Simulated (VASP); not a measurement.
# Y in VASP: relaxation of the atoms with PBE

Aim: the relaxation of the atoms of Y with PBE.

Everything below comes from runs of VASP 6.6.1. Logs are shortened: lines on timing, memory, paths and dates and some standing lists are left out, and cuts for length are marked.

## 1. The cell of the first run

The cell holds a slab with vacuum, 4 atoms: a = 3.657 Å, b = 5.674 Å, c = 19.223 Å, α = 90.00°, β = 90.00°, γ = 90.00°.

## 2. Relaxation of the atoms, PBE

INCAR reads:

```
SYSTEM = Y
PREC = Accurate ; ENCUT = 520
EDIFF = 1E-6 ; ISMEAR = 0
SIGMA = 0.1 ; LREAL = .False.
LASPH = .True. ; NELM = 60
ALGO = Normal ; ISIF = 2
LWAVE = .False. ; LCHARG = .False.
LDIPOL = .True. ; IDIPOL = 3
DIPOL = 0.5 0.5 0.500 ; GGA = PE
IBRION = 2 ; NSW = 80
EDIFFG = -0.02 ; KPAR = 2
```

KPOINTS reads:

```
Automatic mesh
0
Gamma
  10 6 1
  0 0 0
```

POSCAR reads:

```
Y
1.0
    3.6571046507      0.0000000000      0.0000000000
    0.0000000000      5.6740659793      0.0000000000
    0.0000000000      0.0000000000     19.2228607091
Y
4
Direct
    0.0000000000      0.7500000000      0.3901604508
    0.5000000000      0.2500000000      0.4450802254
    0.5000000000      0.7500000000      0.5549197746
    0.0000000000      0.2500000000      0.6098395492
```

Potentials or basis: VASP PAW PBE potentials, release 64 (Y_sv).

The run is started by

```sh
$ cat potpaw_PBE.64/Y_sv/POTCAR > POTCAR
$ mpirun -np 2 vasp_std > vasp.out
```

OUTCAR:

```text
SYSTEM = Y
   PREC = Accurate
   ENCUT = 520
   EDIFF = 1E-6
   ISMEAR = 0
   LREAL = .False.
   LASPH = .True.
   NELM = 60
   ISIF = 2
   GGA = PE
   IBRION = 2
   NSW = 80
   EDIFFG = -0.02

 ion  position               nearest neighbor table
   1  0.000  0.750  0.390-   2 3.54   2 3.54   2 3.54   2 3.54   3 3.66   3 3.66
   2  0.500  0.250  0.445-   1 3.54   1 3.54   1 3.54   1 3.54   3 3.54   3 3.54   4 3.66   4 3.66

   3  0.500  0.750  0.555-   4 3.54   4 3.54   4 3.54   4 3.54   2 3.54   2 3.54   1 3.66   1 3.66

   4  0.000  0.250  0.610-   3 3.54   3 3.54   3 3.54   3 3.54   2 3.66   2 3.66

  LATTYP: Found a simple orthorhombic cell.
 ALAT       =     3.6571046507
 B/A-ratio  =     1.5515186250
 C/A-ratio  =     5.2563058882

  Lattice vectors:

 A1 = (   3.6571046507,   0.0000000000,   0.0000000000)
 A2 = (   0.0000000000,   5.6740659793,   0.0000000000)
 A3 = (   0.0000000000,   0.0000000000,  19.2228607091)

Analysis of symmetry for initial positions (statically):
=====================================================================
 Subroutine PRICEL returns:
 Original cell was already a primitive cell.

 Routine SETGRP: Setting up the symmetry group for a
 simple orthorhombic supercell.

 Subroutine GETGRP returns: Found  8 space group operations
 (whereof  4 operations were pure point group operations)
 out of a pool of  8 trial point group operations.

The static configuration has the point symmetry C_2h.
 The point group associated with its full space group is D_2h.

Analysis of symmetry for dynamics (positions and initial velocities):
=====================================================================
 Subroutine PRICEL returns:
 Original cell was already a primitive cell.

 Routine SETGRP: Setting up the symmetry group for a
 simple orthorhombic supercell.

 Subroutine GETGRP returns: Found  8 space group operations
 (whereof  4 operations were pure point group operations)
 out of a pool of  8 trial point group operations.

The dynamic configuration has the point symmetry C_2h.
 The point group associated with its full space group is D_2h.

 Subroutine INISYM returns: Found  8 space group operations
 (whereof  4 operations are pure point group operations),
 and found     1 'primitive' translations

----------------------------------------------------------------------------------------

                                     Primitive cell

  volume of cell :     398.8869

  direct lattice vectors                    reciprocal lattice vectors
     3.657104651  0.000000000  0.000000000     0.273440357  0.000000000  0.000000000
     0.000000000  5.674065979  0.000000000     0.000000000  0.176240460  0.000000000
     0.000000000  0.000000000 19.222860709     0.000000000  0.000000000  0.052021393

  length of vectors
     3.657104651  5.674065979 19.222860709     0.273440357  0.176240460  0.052021393

  position of ions in fractional coordinates (direct lattice)
     0.000000000  0.750000000  0.390160451
     0.500000000  0.250000000  0.445080225
     0.500000000  0.750000000  0.554919775
     0.000000000  0.250000000  0.609839549

  ion indices of the primitive-cell ions
   primitive index   ion index
                 1           1
                 2           2
                 3           3
                 4           4

----------------------------------------------------------------------------------------

 KPOINTS: Automatic mesh

Automatic generation of k-mesh.
 Grid dimensions read from file:
 generate k-points for:   10    6    1

 Generating k-lattice:

  Cartesian coordinates                     Fractional coordinates (reciprocal lattice)
     0.027344036  0.000000000  0.000000000     0.100000000  0.000000000  0.000000000
     0.000000000  0.029373410  0.000000000     0.000000000  0.166666667  0.000000000
     0.000000000  0.000000000  0.052021393     0.000000000  0.000000000  1.000000000

  Length of vectors
     0.027344036  0.029373410  0.052021393

  Shift w.r.t. Gamma in fractional coordinates (k-lattice)
     0.000000000  0.000000000  0.000000000

 Subroutine IBZKPT returns following result:
 ===========================================

 Found     24 irreducible k-points:

 Following reciprocal coordinates:
            Coordinates               Weight
  0.000000  0.000000  0.000000      1.000000
  0.100000  0.000000  0.000000      2.000000
  0.200000  0.000000  0.000000      2.000000
  0.300000  0.000000  0.000000      2.000000
  0.400000  0.000000  0.000000      2.000000
  0.500000  0.000000  0.000000      1.000000
[... 16 lines left out ...]
  0.400000  0.500000  0.000000      2.000000
  0.500000  0.500000  0.000000      1.000000
   k-points           NKPTS =     24   k-points in BZ     NKDIM =     24   number of bands    NBANDS=     26
   number of dos      NEDOS =    301   number of ions     NIONS =      4
   total plane-waves  NPLWV = 169344
   dimension x,y,z NGX =    28 NGY =   42 NGZ =  144
   dimension x,y,z NGXF=    56 NGYF=   84 NGZF=  288
   ions per type =               4
   NGX,Y,Z   is equivalent  to a cutoff of  12.73, 12.31, 12.45 a.u.
   NGXF,Y,Z  is equivalent  to a cutoff of  25.46, 24.61, 24.91 a.u.
 SYSTEM =  Y
   PREC   = accura    normal or accurate (medium, high low for compatibility)
   ISTART =      0    job   : 0-new  1-cont  2-samecut
   ICHARG =      2    charge: 1-file 2-atom 10-const
   ISPIN  =      1    spin polarized calculation?
   LNONCOLLINEAR =      F non collinear calculations
   LSORBIT =      F    spin-orbit coupling
   LASPH  =      T    aspherical Exc in radial PAW
   ENCUT  =  520.0 eV  38.22 Ry    6.18 a.u.   6.80 10.55 35.74*2*pi/ulx,y,z
   NELM   =     60;   NELMIN=  2; NELMDL= -5     # of ELM steps
   EDIFF  = 0.1E-05   stopping-criterion for ELM
   LREAL  =      F    real-space projection
   EDIFFG = -.2E-01   stopping-criterion for IOM
   NSW    =     80    number of steps for IOM
   IBRION =      2    ionic relax: 0-MD 1-quasi-New 2-CG
   NFREE  =      1    steps in history (QN), initial steepest desc. (CG)
   ISIF   =      2    stress and relaxation
   ISYM   =      2    0-nonsym 1-usesym 2-fastsym
   POTIM  = 0.5000    time-step for ionic-motion
   TEBEG  =    0.0;   TEEND  =   0.0 temperature during run
   PSTRESS=    0.0 pullay stress
   NELECT =      44.0000    total number of electrons
   NUPDOWN=      -1.0000    fix difference up-down
   EMIN   =  10.00;   EMAX   =-10.00  energy-range for DOS
   EFERMI =   0.00;   METHOD = LEGACY
   ISMEAR =     0;   SIGMA  =   0.10  broadening in eV -4-tet -1-fermi 0-gaus
   EFERMI_NEDOS =   21; number of points for ismear=-14 and -15
   IALGO  =     38    algorithm
   IMIX   =      4    mixing-type and parameters
     AMIX     =   0.40;   BMIX     =  1.00
     AMIX_MAG =   1.60;   BMIX_MAG =  1.00
  volume/ion in A,a.u.               =      99.72       672.96
  Fermi-wavevector in a.u.,A,eV,Ry     =   0.785132  1.483684  8.387062  0.616432
  Thomas-Fermi vector in A             =   1.889405
   LORBIT       =      0    0 simple, 1 ext, 2 COOP (PROOUT), +10 PAW based schemes
   GGA     = PE    functional components
   LHFCALC =     F    Hartree Fock is set to
   AEXX    =    0.0000 exact exchange contribution
   IVDW    =     0    specifies the selected vdW correction
   LEPSILON=     F    determine dielectric tensor
   LRPA    =     F    only Hartree local field effects (RPA)
 conjugate gradient relaxation of ions
 non-spin polarized calculation
 Gauss-broadening in eV      SIGMA  =   0.10
  energy-cutoff  :      520.00
  volume of cell :      398.89
 maximum number of plane-waves:     10796
 NGX is ok and might be reduce to    28

--------------------------------------- Ionic step        1  -------------------------------------------

 number of electron      43.9999999 magnetization

 Free energy of the ion-electron system (eV)
  ---------------------------------------------------
  ext. energy  EPLUGINS =         0.00000000
  ---------------------------------------------------
  free energy    TOTEN  =       -23.22347357 eV

  energy without entropy =      -23.18532451  energy(sigma->0) =      -23.20439904

------------------------ aborting loop because EDIFF is reached ----------------------------------------

  FORCE on cell =-STRESS in cart. coord.  units (eV):
  Direction    XX          YY          ZZ          XY          YZ          ZX
  --------------------------------------------------------------------------------------
  -------------------------------------------------------------------------------------
  Total       -1.7042230     -2.4109653     -2.9090043      0.0000000      0.0000000      0.0000000
  in kB       -6.8452170     -9.6839326    -11.6843663      0.0000000      0.0000000      0.0000000
  external PRESSURE =      -9.4045053 kB  Pullay stress =       0.0000000 kB
[... 133 lines left out ...]
  FREE ENERGIE OF THE ION-ELECTRON SYSTEM (eV)
  ---------------------------------------------------
  free  energy   TOTEN  =       -23.2136145134 eV

  energy  without entropy=      -23.1857320472  energy(sigma->0) =      -23.19967328

 dipolmoment           0.000000      0.000000     -0.000000 electrons x Angstroem

--------------------------------------- Ionic step        5  -------------------------------------------

 number of electron      43.9999998 magnetization

------------------------ aborting loop because EDIFF is reached ----------------------------------------

  FORCE on cell =-STRESS in cart. coord.  units (eV):
  Direction    XX          YY          ZZ          XY          YZ          ZX
  --------------------------------------------------------------------------------------
  -------------------------------------------------------------------------------------
  Total       -0.8879650     -1.7751939     -0.1187509      0.0000000      0.0000000      0.0000000
  in kB       -3.5666185     -7.1302801     -0.4769774      0.0000000      0.0000000      0.0000000
  external PRESSURE =      -3.7246253 kB  Pullay stress =       0.0000000 kB
[... 23 lines left out ...]
  energy  without entropy=      -23.3453112935  energy(sigma->0) =      -23.36230192

--------------------------------------- Ionic step        6  -------------------------------------------

 number of electron      43.9999999 magnetization

 dipolmoment           0.000000      0.000000      0.000000 electrons x Angstroem

 Free energy of the ion-electron system (eV)
  ---------------------------------------------------
  ext. energy  EPLUGINS =         0.00000000
  ---------------------------------------------------
  free energy    TOTEN  =       -23.37971397 eV

  energy without entropy =      -23.34596890  energy(sigma->0) =      -23.36284143

 E-fermi :  -1.0306     XC(G=0):  -4.0517

 val. band max:       -1.0483021447   @ k =   0.0000   0.0000   0.0000
 cond. band min:      -1.0015702534   @ k =   0.5000   0.3333   0.0000
 fundamental gap:      0.0467318912
 Fermi energy:        -1.0306200315

 k-point     1 :       0.0000    0.0000    0.0000
  band No.  band energies     occupation
      1     -44.2655      2.00000
      2     -44.2628      2.00000
      3     -43.6441      2.00000
      4     -43.5981      2.00000
      5     -24.3470      2.00000
      6     -24.3389      2.00000
[... 685 lines left out ...]
     25      -0.2413      0.00000
     26      -0.2413      0.00000

------------------------ aborting loop because EDIFF is reached ----------------------------------------

 vacuum level on the upper side and lower side of the slab       (xc-potential included)        -0.006        -0.006

  FORCE on cell =-STRESS in cart. coord.  units (eV):
  Direction    XX          YY          ZZ          XY          YZ          ZX
  --------------------------------------------------------------------------------------
  -------------------------------------------------------------------------------------
  Total       -0.8415947     -1.7273670      0.0533470      0.0000000     -0.0000000      0.0000000
  in kB       -3.3803664     -6.9381774      0.2142747      0.0000000     -0.0000000      0.0000000
  external PRESSURE =      -3.3680897 kB  Pullay stress =       0.0000000 kB

 VOLUME and BASIS-vectors are now :
 -----------------------------------------------------------------------------
  energy-cutoff  :      520.00
  volume of cell :      398.89
      direct lattice vectors                 reciprocal lattice vectors
     3.657104651  0.000000000  0.000000000     0.273440357  0.000000000  0.000000000
     0.000000000  5.674065979  0.000000000     0.000000000  0.176240460  0.000000000
     0.000000000  0.000000000 19.222860709     0.000000000  0.000000000  0.052021393
[... 10 lines left out ...]
  FREE ENERGIE OF THE ION-ELECTRON SYSTEM (eV)
  ---------------------------------------------------
  free  energy   TOTEN  =       -23.3797139654 eV

  energy  without entropy=      -23.3459688975  energy(sigma->0) =      -23.36284143

 reached required accuracy - stopping structural energy minimisation

 vacuum level on the upper side and lower side of the slab         2.166         2.166
```

Run time: 8.9 min. Hardware: 2 MPI ranks of Intel Xeon 6975P-C (Granite Rapids), shared host; peak memory 0.57 GiB.

Results:

- Free energy: -23.3797 eV
- Energy gained by relaxing: 39.1 meV/atom
- Ionic steps: 6
- Largest force after relaxing: 0.019 eV/Å
- Band gap on the k mesh: zero (bands 22 and 23 overlap by 0.31 eV)

Forces on the atoms (eV/Å):
```
Y    0.000  0.000 -0.019
Y    0.000  0.000  0.010
Y    0.000  0.000 -0.010
Y    0.000  0.000  0.019
```

Step by step:
```
step  energy change (eV)  largest force (eV/Å)  pressure (GPa)
   1              0.0000                0.6510           -0.94
   2             -0.0498                0.5583           -0.85
   3             -0.1454                0.2028           -0.51
   4              0.0099                0.8740            0.40
   5             -0.1558                0.0495           -0.37
   6             -0.1562                0.0191           -0.34
```

Final structure:
```
Y
1.0
     3.65710    0.00000    0.00000
     0.00000    5.67407    0.00000
     0.00000    0.00000   19.22286
Y
4
Direct
  0.00000 0.75000 0.39499
  0.50000 0.25000 0.45377
  0.50000 0.75000 0.54623
  0.00000 0.25000 0.60501
```

Levels at points of the mesh, in eV from the Fermi level:
```csv
k point,band 18,band 19,band 20,band 21,band 22,band 23,band 24,band 25,band 26
"(0.00, 0.00, 0.00)",-2.59,-1.28,-1.16,-0.24,-0.02,0.28,0.94,1.09,1.25
"(0.50, 0.00, 0.00)",-1.02,-1.00,-0.70,-0.64,-0.39,-0.28,0.13,0.48,0.60
"(0.00, 0.50, 0.00)",-2.67,-1.80,-1.80,-0.17,-0.17,0.49,0.49,1.08,1.08
"(0.50, 0.50, 0.00)",-1.32,-1.16,-1.16,-0.04,-0.04,0.58,0.58,0.79,0.79
```

The gap in the log of VASP goes by the Fermi energy; the results here count the filled bands.